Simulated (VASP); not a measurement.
# CoW3 (P4/mmm) in VASP: further runs, part 2 of 2

VASP 6.6.1.

**3. Single point, PBEsol**

INCAR

```
SYSTEM = CoW3
ALGO = Fast
EDIFF = 1E-6
ENCUT = 520
GGA = PS
ISIF = 2
ISMEAR = 0
LASPH = .TRUE.
LCHARG = .FALSE.
LREAL = .FALSE.
LWAVE = .FALSE.
NBANDS = 34
NELM = 80
PREC = Accurate
SIGMA = 0.15
```

KPOINTS

```
k-points
0
G
  14 14 14
  0 0 0
```

POSCAR

```
CoW3
1.0
    3.4374785528      0.0000000000      0.0000000000
    0.0000000000      3.4374785528      0.0000000000
    0.0000000000      0.0000000000      4.8605946737
Co W
1 3
Direct
    0.0000000000      0.0000000000      0.0000000000
    0.0000000000      0.5000000000      0.5000000000
    0.5000000000      0.0000000000      0.5000000000
    0.5000000000      0.5000000000      0.0000000000
```

Potentials or basis: VASP PAW PBE potentials, release 64 (Co, W_sv).

The run is started by

```bash
$ cat potpaw_PBE.64/Co/POTCAR potpaw_PBE.64/W_sv/POTCAR > POTCAR
$ mpirun -np 1 vasp_std > vasp.out
```

OUTCAR:

```text
SYSTEM = CoW3
   EDIFF = 1E-6
   ENCUT = 520
   GGA = PS
   ISIF = 2
   ISMEAR = 0
   LASPH = .TRUE.
   LREAL = .FALSE.
   NELM = 80
   PREC = Accurate

 ion  position               nearest neighbor table
   1  0.000  0.000  0.000-   4 2.43   4 2.43   4 2.43   4 2.43   3 2.98   2 2.98   3 2.98   2 2.98
                             3 2.98   2 2.98   3 2.98   2 2.98
   2  0.000  0.500  0.500-   3 2.43   3 2.43   3 2.43   3 2.43   4 2.98   1 2.98   1 2.98   1 2.98
                             4 2.98   4 2.98   4 2.98   1 2.98
   3  0.500  0.000  0.500-   2 2.43   2 2.43   2 2.43   2 2.43   4 2.98   1 2.98   4 2.98   4 2.98
                             1 2.98   4 2.98   1 2.98   1 2.98
   4  0.500  0.500  0.000-   1 2.43   1 2.43   1 2.43   1 2.43   3 2.98   2 2.98   3 2.98   3 2.98
                             3 2.98   2 2.98   2 2.98   2 2.98

  LATTYP: Found a simple tetragonal cell.
 ALAT       =     3.4374785528
 C/A-ratio  =     1.4140000000

  Lattice vectors:

 A1 = (   3.4374785528,   0.0000000000,   0.0000000000)
 A2 = (   0.0000000000,   3.4374785528,   0.0000000000)
 A3 = (   0.0000000000,   0.0000000000,   4.8605946737)

Analysis of symmetry for initial positions (statically):
=====================================================================
 Subroutine PRICEL returns:
 Original cell was already a primitive cell.

 Routine SETGRP: Setting up the symmetry group for a
 simple tetragonal supercell.

 Subroutine GETGRP returns: Found 16 space group operations
 (whereof 16 operations were pure point group operations)
 out of a pool of 16 trial point group operations.

The static configuration has the point symmetry D_4h.

Analysis of symmetry for dynamics (positions and initial velocities):
=====================================================================
 Subroutine PRICEL returns:
 Original cell was already a primitive cell.

 Routine SETGRP: Setting up the symmetry group for a
 simple tetragonal supercell.

[... 129 lines left out ...]
  volume/ion in A,a.u.               =      14.36        96.90
  Fermi-wavevector in a.u.,A,eV,Ry     =   1.573530  2.973541 33.687989  2.475997
  Thomas-Fermi vector in A             =   2.674801
   LORBIT       =      0    0 simple, 1 ext, 2 COOP (PROOUT), +10 PAW based schemes
   GGA     = PS    functional components
   LHFCALC =     F    Hartree Fock is set to
   AEXX    =    0.0000 exact exchange contribution
   IVDW    =     0    specifies the selected vdW correction
   LEPSILON=     F    determine dielectric tensor
   LRPA    =     F    only Hartree local field effects (RPA)
 non-spin polarized calculation
 RMM-DIIS sequential band-by-band and
 Gauss-broadening in eV      SIGMA  =   0.15
  energy-cutoff  :      520.00
  volume of cell :       57.43
 maximum number of plane-waves:      1570
 NGX is ok and might be reduce to    28

 number of electron      51.0000013 magnetization

 Free energy of the ion-electron system (eV)
  ---------------------------------------------------
  ext. energy  EPLUGINS =         0.00000000
  ---------------------------------------------------
  free energy    TOTEN  =       -46.10646739 eV

  energy without entropy =      -46.06052046  energy(sigma->0) =      -46.08349392

 E-fermi :  11.3242     XC(G=0): -13.7694

 val. band max:       11.3234397926   @ k =   0.5000   0.4286   0.3571
 cond. band min:      11.3268172101   @ k =   0.4286   0.2143   0.4286
 fundamental gap:      0.0033774175
 Fermi energy:        11.3241767768

 k-point     1 :       0.0000    0.0000    0.0000
  band No.  band energies     occupation
      1     -63.0583      2.00000
      2     -62.7503      2.00000
      3     -62.2673      2.00000
      4     -27.9348      2.00000
      5     -27.9348      2.00000
      6     -27.5416      2.00000
[... 877 lines left out ...]
     33      15.4542      0.00000
     34      16.1965      0.00000

 [... further k-points ...]

------------------------ aborting loop because EDIFF is reached ----------------------------------------

  FORCE on cell =-STRESS in cart. coord.  units (eV):
  Direction    XX          YY          ZZ          XY          YZ          ZX
  --------------------------------------------------------------------------------------
  -------------------------------------------------------------------------------------
  Total       14.7488770     14.7488770    -12.8153849      0.0000000     -0.0000000     -0.0000000
  in kB      411.4339585    411.4339585   -357.4973562      0.0000000     -0.0000000     -0.0000000
  external PRESSURE =     155.1235203 kB  Pullay stress =       0.0000000 kB

 VOLUME and BASIS-vectors are now :
 -----------------------------------------------------------------------------
  energy-cutoff  :      520.00
  volume of cell :       57.43
      direct lattice vectors                 reciprocal lattice vectors
     3.437478553  0.000000000  0.000000000     0.290910906  0.000000000  0.000000000
     0.000000000  3.437478553  0.000000000     0.000000000  0.290910906  0.000000000
     0.000000000  0.000000000  4.860594674     0.000000000  0.000000000  0.205736143

 POSITION                                       TOTAL-FORCE (eV/Angst)
 -----------------------------------------------------------------------------------
      0.00000      0.00000      0.00000         0.000000      0.000000      0.000000
      0.00000      1.71874      2.43030         0.000000      0.000000      0.000000
      1.71874      0.00000      2.43030         0.000000      0.000000      0.000000
      1.71874      1.71874      0.00000         0.000000      0.000000      0.000000
 -----------------------------------------------------------------------------------
    total drift:                                0.000000      0.000000      0.000000

  FREE ENERGIE OF THE ION-ELECTRON SYSTEM (eV)
  ---------------------------------------------------
  free  energy   TOTEN  =       -46.1064673852 eV

  energy  without entropy=      -46.0605204628  energy(sigma->0) =      -46.08349392
```

Wall time 24 min (1 thread of Intel Xeon 8259CL, shared host); peak memory 0.51 GiB.

Results:

```
Free energy            : -46.1065 eV
Pressure               : 15.5 GPa
Band gap on the k mesh : zero (an odd number of electrons rules out a gap without spin polarisation)
```

Levels at points of the mesh, in eV from the Fermi level:
| k point | band 23 | band 24 | band 25 | band 26 | band 27 | band 28 |
| --- | --- | --- | --- | --- | --- | --- |
| (0.00, 0.00, 0.00) | -0.70 | -0.70 | 0.71 | 0.98 | 1.90 | 1.90 |
| (0.50, 0.00, 0.00) | -1.25 | -0.98 | -0.84 | -0.22 | 0.29 | 0.66 |
| (0.50, 0.50, 0.00) | -2.32 | -2.21 | -1.36 | 0.73 | 0.73 | 1.51 |
| (0.00, 0.00, 0.50) | -2.57 | -2.57 | -0.50 | 0.78 | 0.78 | 1.36 |
| (0.50, 0.00, 0.50) | -1.94 | -1.32 | -1.28 | -0.05 | -0.01 | 0.76 |
| (0.50, 0.50, 0.50) | -0.03 | 0.26 | 0.26 | 0.66 | 1.14 | 1.22 |

Caveat: the stress differs along the axes, from -36 to 41 GPa; the PAW data sets were made with another functional, which shifts forces and pressure a little; spin-orbit coupling is left out, which moves the levels of the heavy elements; the run has no spin polarisation.
